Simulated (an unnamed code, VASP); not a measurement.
**V2O5 in VASP and in the unnamed code**

```xyz
7
Lattice="5.9000 0.0000 0.0000 -2.9500 5.1095 0.0000 0.0000 0.0000 4.8558" Properties=species:S:1:pos:R:3 pbc="T T T"
V     0.0000    3.4064    2.7867
V     2.9500    1.7032    2.7867
O     0.0000    3.4064    4.3738
O    -1.4750    2.5548    2.2567
O     1.4750    2.5548    2.2567
O     2.9500    0.0000    2.2567
O     2.9500    1.7032    4.3738
```

Alike in both runs: functional PBE; k mesh 6 × 6 × 6; occupations gaussian, width 0.02 eV; no spin polarisation.

The unnamed code relaxed the structure, and its values are those at the end. VASP's run is a single point on that final structure, the one shown.

```csv
,VASP,unnamed code
version,VASP 6.6.1,unnamed code
potentials or method,"VASP PAW PBE potentials, release 64 (V_sv, O), cutoff 520 eV","scalar-relativistic, plane waves, PAW"
valence electrons in the cell,56,56
```

```csv
,VASP,unnamed code,unnamed code less VASP
gap on the k mesh at the Fermi level (eV),2.77,2.79,+0.024
least direct gap on the mesh (eV),2.88,2.91,+0.024
pressure (GPa),0.8,0.0,-0.79
rms of the force components (eV/Å),0.193,0.001,-0.1922
```

One of these differences is far larger than is usual between the two programs; its cause wasn't traced. With one functional, cell and mesh, what is left measures potentials, basis and numerics.

How long it took:

- unnamed code: 193 s of wall time on 1 thread of an Arm Neoverse V1, started by `dft run input.yaml --threads 1 --pin off --max-ram 2560MiB --backend cpu --events-out ev --progress --plain --runs-dir out`.

Each time is that of a single run on a host shared with other jobs, which can slow it. The unnamed code's time covers its whole relaxation, of 14 steps. The unnamed code was a development build.
